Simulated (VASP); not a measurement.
# PC5 (P31m) in VASP: single point with PBE

Aim: the single point of PC5 with PBE.

All numbers are computed with VASP 6.6.1; they aren't measurements. Logs are shortened: lines on timing, memory, paths and dates and some standing lists are left out, and cuts for length are marked.

### 1 The cell of the first run

The structure is trigonal, space group P31m (No. 157). The conventional cell has a = 4.538 Å, b = 4.538 Å, c = 4.338 Å, α = 90.00°, β = 90.00°, γ = 120.00°. Within 2.3 Å of P (site symmetry 3m) lie 3 C at 1.75 Å. Within 1.9 Å of C (site symmetry 3) lie 3 C at 1.44 Å. C (site symmetry m) has 2 C at 1.44 Å and 1 P at 1.75 Å within 1.9 Å.

### 2 Single point, PBE

INCAR

```
ALGO = Normal
EDIFF = 1E-6
ENCUT = 600
GGA = PE
GGA_COMPAT = F
ISIF = 2
ISMEAR = 0
LASPH = T
LCHARG = F
LREAL = F
LWAVE = F
NBANDS = 22
NELM = 120
PREC = Accurate
SIGMA = 0.2
```

KPOINTS

```
k-points
0
Gamma
  4 4 4
```

POSCAR

```
PC5
1.0
    4.5383268487      0.0000000000      0.0000000000
   -2.2691634244      3.9303063417      0.0000000000
    0.0000000000      0.0000000000      4.3381936580
P C
1 5
Direct
    0.0000000000      0.0000000000      0.1337279960
    0.6666666667      0.3333333333      0.0100040226
    0.0000000000      0.3688280574      0.0187546529
    0.3333333333      0.6666666667      0.0100040226
    0.6311719426      0.6311719426      0.0187546529
    0.3688280574      0.0000000000      0.0187546529
```

Potentials or basis: VASP PAW PBE potentials, release 64 (P, C).

Run with:

```
$ cat potpaw_PBE.64/P/POTCAR potpaw_PBE.64/C/POTCAR > POTCAR
$ mpirun -np 1 vasp_std > vasp.out
```

OUTCAR:

```text
EDIFF = 1E-6
   ENCUT = 600
   GGA = PE
   ISIF = 2
   ISMEAR = 0
   LASPH = T
   LREAL = F
   NELM = 120
   PREC = Accurate

 ion  position               nearest neighbor table
   1  0.000  0.000  0.134-   6 1.75   5 1.75   3 1.75
   2  0.667  0.333  0.010-   3 1.44   6 1.44   5 1.44
   3  0.000  0.369  0.019-   2 1.44   4 1.44   1 1.75
   4  0.333  0.667  0.010-   6 1.44   3 1.44   5 1.44
   5  0.631  0.631  0.019-   4 1.44   2 1.44   1 1.75
   6  0.369  0.000  0.019-   4 1.44   2 1.44   1 1.75

  LATTYP: Found a hexagonal cell.
 ALAT       =     4.5383268487
 C/A-ratio  =     0.9559015476

  Lattice vectors:

 A1 = (   4.5383268487,   0.0000000000,   0.0000000000)
 A2 = (  -2.2691634244,   3.9303063417,   0.0000000000)
 A3 = (   0.0000000000,   0.0000000000,   4.3381936580)

Analysis of symmetry for initial positions (statically):
=====================================================================
 Subroutine PRICEL returns:
 Original cell was already a primitive cell.

 Routine SETGRP: Setting up the symmetry group for a
 hexagonal supercell.

 Subroutine GETGRP returns: Found  6 space group operations
 (whereof  6 operations were pure point group operations)
 out of a pool of 24 trial point group operations.

The static configuration has the point symmetry C_3v.

Analysis of symmetry for dynamics (positions and initial velocities):
=====================================================================
 Subroutine PRICEL returns:
 Original cell was already a primitive cell.

 Routine SETGRP: Setting up the symmetry group for a
 hexagonal supercell.

 Subroutine GETGRP returns: Found  6 space group operations
 (whereof  6 operations were pure point group operations)
 out of a pool of 24 trial point group operations.

The dynamic configuration has the point symmetry C_3v.

 Subroutine INISYM returns: Found  6 space group operations
 (whereof  6 operations are pure point group operations),
 and found     1 'primitive' translations

----------------------------------------------------------------------------------------

                                     Primitive cell

  volume of cell :      77.3804

  direct lattice vectors                    reciprocal lattice vectors
     4.538326849  0.000000000  0.000000000     0.220345522  0.127216547  0.000000000
    -2.269163424  3.930306342  0.000000000     0.000000000  0.254433093  0.000000000
     0.000000000  0.000000000  4.338193658     0.000000000  0.000000000  0.230510687

  length of vectors
     4.538326849  4.538326849  4.338193658     0.254433093  0.254433093  0.230510687

  position of ions in fractional coordinates (direct lattice)
     0.000000000  0.000000000  0.133727996
     0.666666667  0.333333333  0.010004023
     0.000000000  0.368828057  0.018754653
     0.333333333  0.666666667  0.010004023
     0.631171943  0.631171943  0.018754653
     0.368828057  0.000000000  0.018754653

  ion indices of the primitive-cell ions
   primitive index   ion index
                 1           1
                 2           2
                 3           3
                 4           4
                 5           5
                 6           6

----------------------------------------------------------------------------------------

 KPOINTS: k-points

Automatic generation of k-mesh.
 Grid dimensions read from file:
 generate k-points for:    4    4    4

 Generating k-lattice:

  Cartesian coordinates                     Fractional coordinates (reciprocal lattice)
     0.055086381  0.031804137  0.000000000     0.250000000  0.000000000  0.000000000
     0.000000000  0.063608273  0.000000000     0.000000000  0.250000000  0.000000000
     0.000000000  0.000000000  0.057627672     0.000000000  0.000000000  0.250000000

  Length of vectors
     0.063608273  0.063608273  0.057627672

  Shift w.r.t. Gamma in fractional coordinates (k-lattice)
     0.000000000  0.000000000  0.000000000

 Subroutine IBZKPT returns following result:
 ===========================================

 Found     13 irreducible k-points:

 Following reciprocal coordinates:
            Coordinates               Weight
  0.000000  0.000000  0.000000      1.000000
  0.250000  0.000000  0.000000      6.000000
  0.500000  0.000000  0.000000      3.000000
  0.250000  0.250000  0.000000      6.000000
  0.000000  0.000000  0.250000      2.000000
  0.250000  0.000000  0.250000     12.000000
  0.500000  0.000000  0.250000      6.000000
  0.250000  0.250000  0.250000      6.000000
 -0.250000  0.500000  0.250000      6.000000
  0.000000  0.000000  0.500000      1.000000
  0.250000  0.000000  0.500000      6.000000
  0.500000  0.000000  0.500000      3.000000
  0.250000  0.250000  0.500000      6.000000
   k-points           NKPTS =     13   k-points in BZ     NKDIM =     13   number of bands    NBANDS=     22
   number of dos      NEDOS =    301   number of ions     NIONS =      6
   total plane-waves  NPLWV =  46656
   dimension x,y,z NGX =    36 NGY =   36 NGZ =   36
   dimension x,y,z NGXF=    72 NGYF=   72 NGZF=   72
   ions per type =               1   5
   NGX,Y,Z   is equivalent  to a cutoff of  13.19, 13.19, 13.80 a.u.
   NGXF,Y,Z  is equivalent  to a cutoff of  26.37, 26.37, 27.59 a.u.
 SYSTEM =  unknown system
   PREC   = accura    normal or accurate (medium, high low for compatibility)
   ISTART =      0    job   : 0-new  1-cont  2-samecut
   ICHARG =      2    charge: 1-file 2-atom 10-const
   ISPIN  =      1    spin polarized calculation?
   LNONCOLLINEAR =      F non collinear calculations
   LSORBIT =      F    spin-orbit coupling
   LASPH  =      T    aspherical Exc in radial PAW
   ENCUT  =  600.0 eV  44.10 Ry    6.64 a.u.   9.06  9.06  8.66*2*pi/ulx,y,z
   NELM   =    120;   NELMIN=  2; NELMDL= -5     # of ELM steps
   EDIFF  = 0.1E-05   stopping-criterion for ELM
   LREAL  =      F    real-space projection
   EDIFFG = 0.1E-04   stopping-criterion for IOM
   NSW    =      0    number of steps for IOM
   IBRION =     -1    ionic relax: 0-MD 1-quasi-New 2-CG
   NFREE  =      0    steps in history (QN), initial steepest desc. (CG)
   ISIF   =      2    stress and relaxation
   ISYM   =      2    0-nonsym 1-usesym 2-fastsym
   POTIM  = 0.5000    time-step for ionic-motion
   TEBEG  =    0.0;   TEEND  =   0.0 temperature during run
   PSTRESS=    0.0 pullay stress
   NELECT =      25.0000    total number of electrons
   NUPDOWN=      -1.0000    fix difference up-down
   EMIN   =  10.00;   EMAX   =-10.00  energy-range for DOS
   EFERMI =   0.00;   METHOD = LEGACY
   ISMEAR =     0;   SIGMA  =   0.20  broadening in eV -4-tet -1-fermi 0-gaus
   EFERMI_NEDOS =   21; number of points for ismear=-14 and -15
   IALGO  =     38    algorithm
   IMIX   =      4    mixing-type and parameters
     AMIX     =   0.40;   BMIX     =  1.00
     AMIX_MAG =   1.60;   BMIX_MAG =  1.00
  volume/ion in A,a.u.               =      12.90        87.03
  Fermi-wavevector in a.u.,A,eV,Ry     =   1.123340  2.122804 17.169086  1.261892
  Thomas-Fermi vector in A             =   2.260005
   LORBIT       =      0    0 simple, 1 ext, 2 COOP (PROOUT), +10 PAW based schemes
   GGA     = PE    functional components
   LHFCALC =     F    Hartree Fock is set to
   AEXX    =    0.0000 exact exchange contribution
   IVDW    =     0    specifies the selected vdW correction
   LEPSILON=     F    determine dielectric tensor
   LRPA    =     F    only Hartree local field effects (RPA)
 non-spin polarized calculation
 Gauss-broadening in eV      SIGMA  =   0.20
  energy-cutoff  :      600.00
  volume of cell :       77.38
 maximum number of plane-waves:      2598
   NGX = 19   NGY = 19   NGZ = 17

 number of electron      24.9999999 magnetization

 Free energy of the ion-electron system (eV)
  ---------------------------------------------------
  ext. energy  EPLUGINS =         0.00000000
  ---------------------------------------------------
  free energy    TOTEN  =       -49.19024421 eV

  energy without entropy =      -49.14076659  energy(sigma->0) =      -49.16550540

 E-fermi :   3.5675     XC(G=0):  -8.8217

 val. band max:        3.4988817091   @ k =   0.5000   0.0000   0.5000
 cond. band min:       3.6136001594   @ k =   0.5000   0.0000   0.2500
 fundamental gap:      0.1147184503
 Fermi energy:         3.5675064035

 k-point     1 :       0.0000    0.0000    0.0000
  band No.  band energies     occupation
      1     -15.4755      2.00000
      2      -9.9820      2.00000
      3      -9.2651      2.00000
      4      -9.2651      2.00000
      5      -7.9742      2.00000
      6      -6.5165      2.00000
[... 14 lines left out ...]
     21      12.7600      0.00000
     22      13.8446      0.00000

 k-point     2 :       0.2500    0.0000    0.0000
  band No.  band energies     occupation
      1     -15.0329      2.00000
      2     -11.6900      2.00000
      3     -10.1906      2.00000
      4      -9.0363      2.00000
      5      -7.1720      2.00000
      6      -5.3424      2.00000
[... 14 lines left out ...]
     21      12.4959      0.00000
     22      13.0826      0.00000

 k-point     3 :       0.5000    0.0000    0.0000
  band No.  band energies     occupation
      1     -13.9519      2.00000
      2     -13.4516      2.00000
      3     -10.6515      2.00000
      4      -9.3519      2.00000
      5      -4.9636      2.00000
      6      -4.4701      2.00000
[... 14 lines left out ...]
     21      12.0750      0.00000
     22      13.1022      0.00000
[... 201 lines left out ...]
 k-point    12 :       0.5000    0.0000    0.5000
  band No.  band energies     occupation
      1     -13.9216      2.00000
      2     -13.4130      2.00000
      3     -10.6198      2.00000
      4      -9.3252      2.00000
      5      -4.9602      2.00000
      6      -4.4971      2.00000
[... 14 lines left out ...]
     21      12.7304      0.00000
     22      13.1772      0.00000

 k-point    13 :       0.2500    0.2500    0.5000
  band No.  band energies     occupation
      1     -14.1486      2.00000
      2     -12.7040      2.00000
      3     -11.8169      2.00000
      4      -7.2805      2.00000
      5      -7.0052      2.00000
      6      -4.4068      2.00000
[... 14 lines left out ...]
     21      12.9159      0.00000
     22      14.1002      0.00000

------------------------ aborting loop because EDIFF is reached ----------------------------------------

  FORCE on cell =-STRESS in cart. coord.  units (eV):
  Direction    XX          YY          ZZ          XY          YZ          ZX
  --------------------------------------------------------------------------------------
  -------------------------------------------------------------------------------------
  Total       -0.1926568     -0.1926568     -0.0927749      0.0000000      0.0000000     -0.0000000
  in kB       -3.9889980     -3.9889980     -1.9209236      0.0000000      0.0000000     -0.0000000
  external PRESSURE =      -3.2996399 kB  Pullay stress =       0.0000000 kB

 VOLUME and BASIS-vectors are now :
 -----------------------------------------------------------------------------
  energy-cutoff  :      600.00
  volume of cell :       77.38
      direct lattice vectors                 reciprocal lattice vectors
     4.538326849  0.000000000  0.000000000     0.220345522  0.127216547  0.000000000
    -2.269163424  3.930306342  0.000000000     0.000000000  0.254433093  0.000000000
     0.000000000  0.000000000  4.338193658     0.000000000  0.000000000  0.230510687

 POSITION                                       TOTAL-FORCE (eV/Angst)
 -----------------------------------------------------------------------------------
      0.00000      0.00000      0.58014         0.000000      0.000000     -0.006204
      2.26916      1.31010      0.04340        -0.000000      0.000000      0.004664
     -0.83693      1.44961      0.08136         0.027465     -0.047571     -0.001042
     -0.00000      2.62020      0.04340         0.000000      0.000000      0.004664
      1.43223      2.48070      0.08136         0.027465      0.047571     -0.001042
      1.67386      0.00000      0.08136        -0.054930      0.000000     -0.001042
 -----------------------------------------------------------------------------------
    total drift:                               -0.000000     -0.000000      0.000136

  FREE ENERGIE OF THE ION-ELECTRON SYSTEM (eV)
  ---------------------------------------------------
  free  energy   TOTEN  =       -49.1902442130 eV

  energy  without entropy=      -49.1407665931  energy(sigma->0) =      -49.16550540
```

Run time: 18 s. Hardware: 1 thread of Intel Xeon (Emerald Rapids), shared host; peak memory 0.2 GiB.

What came out:

| Property | Result |
| --- | --- |
| Free energy | -49.1902 eV |
| Pressure | -0.3 GPa |
| Largest force | 0.055 eV/Å |
| Band gap on the k mesh | zero (an odd number of electrons rules out a gap without spin polarisation) |

Forces on the atoms (eV/Å):
```
P    0.000  0.000 -0.006
C    0.000  0.000  0.005
C    0.027 -0.048 -0.001
C    0.000  0.000  0.005
C    0.027  0.048 -0.001
C   -0.055  0.000 -0.001
```

Caveat: the k points lie up to 0.40 Å⁻¹ apart, too coarse for converged energies and pressures of a metal; this functional lacks dispersion, which binds layers or chains, so the pressure and a relaxed spacing across them are unreliable; an odd number of electrons without spin polarisation forces a metal; a magnetic or distorted state may lie lower.

The gap in the log of VASP goes by the Fermi energy; the results here count the filled bands.